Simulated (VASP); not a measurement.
Wanted: the native input for a VASP 6.6.1 run.

```
Task                   : relaxation of shape and atoms at fixed volume
Functional             : PBEsol
Potentials or basis    : VASP PAW PBE potentials, release 64 (Li_sv, Pa, O)
Cutoff                 : 600 eV
k mesh                 : 6 × 6 × 6
Occupations            : gaussian, width 0.05 eV
Spin                   : collinear spin
Starting moments       : [0.0, 0.49, 0.0, 0.0] μB
Dipole correction      : no
Further INCAR settings : ALGO = Normal; EDIFF = 1e-07; IBRION = 2; EDIFFG = -0.04; NSW = 60; ISIF = 4
```

The structure of LiPaO2 lies in POSCAR:

```
LiPaO2
1.0
    1.8030606447      1.0409975486      6.9017056366
   -1.8030606447      1.0409975486      6.9017056366
    0.0000000000     -2.0819950971      6.9017056366
Li Pa O
1 1 2
Direct
    0.5000000000      0.5000000000      0.5000000000
    0.0000000000      0.0000000000      0.0000000000
    0.2954277370      0.2954277370      0.2954277370
    0.7045722630      0.7045722630      0.7045722630
```

The input as run:

INCAR

```
ALGO = Normal ; EDIFF = 1E-7
EDIFFG = -0.04 ; ENCUT = 600
GGA = PS ; IBRION = 2
ISIF = 4 ; ISMEAR = 0
ISPIN = 2 ; LASPH = T
LCHARG = F ; LMAXMIX = 6
LORBIT = 11 ; LREAL = F
LWAVE = F ; MAGMOM = 0 0.49 0 0
NELM = 150 ; NSW = 60
PREC = Accurate ; SIGMA = 0.05
```

KPOINTS

```
k-points
0
Gamma
  6 6 6
```

Potentials or basis: VASP PAW PBE potentials, release 64 (Li_sv, Pa, O).

Command:

```bash
$ cat potpaw_PBE.64/Li_sv/POTCAR potpaw_PBE.64/Pa/POTCAR potpaw_PBE.64/O/POTCAR > POTCAR
$ mpirun -np 1 vasp_std > vasp.out
```

Results of the run:

```json
{"Energy gained by relaxing": "8.5 meV/atom", "Ionic steps": "3", "Pressure after relaxing": "-0.2 GPa", "Largest force after relaxing": "0.027 eV/Å", "Net moment": "0.63 μB per cell", "Site moments": "Li +0.00; Pa +0.54; O -0.02 μB", "Valence electrons inside the program's atomic spheres": "Li 2.04; Pa 10.96; O 5.02"}
```

Caveat: the cutoff is under 1.25 times the usual one of these potentials, so pressure, stress and relaxed cells hold a basis-set (Pulay) error; a moment this small can come from the mesh or the smearing; the PAW data sets were made with another functional, which shifts forces and pressure a little.

Run time: 51 min on 1 thread of AMD EPYC 7R43 64-Core Processor (Zen 3), with other jobs on the host, peak memory 0.69 GiB.
